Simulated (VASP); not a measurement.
Input of a VASP 6.6.1 run:

INCAR

```
PREC     = Accurate       # precision mode
ENCUT    = 750            # plane-wave cutoff, eV
EDIFF    = 1E-7           # SCF threshold, eV
ISMEAR   = 0              # smearing method
SIGMA    = 0.02           # smearing width, eV
LREAL    = False          # projectors in reciprocal space
LASPH    = True           # aspherical terms in the spheres
NELM     = 120            # most SCF steps
ALGO     = Normal         # electronic algorithm
ISIF     = 3              # what is computed and relaxed
LWAVE    = False          # write WAVECAR
LCHARG   = False          # write CHGCAR
IBRION   = 2              # ionic algorithm
NSW      = 100            # ionic steps
EDIFFG   = -0.005         # ionic threshold
GGA_COMPAT= False        
NELMIN   = 4
```

The input KPOINTS:

```
regular mesh
0
Gamma
  10 10 10
```

The input POSCAR:

```
LiF
1.0
    0.0000000000      1.9544544216      1.9544544216
    1.9544544216      0.0000000000      1.9544544216
    1.9544544216      1.9544544216      0.0000000000
Li F
1 1
Direct
    0.0000000000      0.0000000000      0.0000000000
    0.5000000000      0.5000000000      0.5000000000
```

Potentials or basis: VASP PAW LDA potentials, release 64 (Li_sv, F).

The run is started by

```console
$ cat potpaw_LDA.64/Li_sv/POTCAR potpaw_LDA.64/F/POTCAR > POTCAR
$ mpirun -np 1 vasp_std > vasp.out
```

Question: What does it give for the space group after relaxing (to 0.1 Å)?

Answer: Fm-3m (No. 225).

Question: Estimate the band gap on the k mesh.

Answer: 9.74 eV.

Step by step:
```
step  energy change (eV)  largest force (eV/Å)  pressure (GPa)  volume (Å³)
   1              0.0000                0.0000           -0.56        14.93
   2             -0.0001                0.0000           -0.21        14.88
   3             -0.0001                0.0000            0.12        14.82
   4             -0.0002                0.0000            0.01        14.84
```

A k mesh can miss the band edges. LDA gaps usually lie below the measured ones, often by a third to a half.

Timing: the LDA cell relaxation behind this (2 atoms in its input) took 34 s (wall time) on one MPI rank of AMD EPYC (Zen 3). The host was shared, so the time is rough.
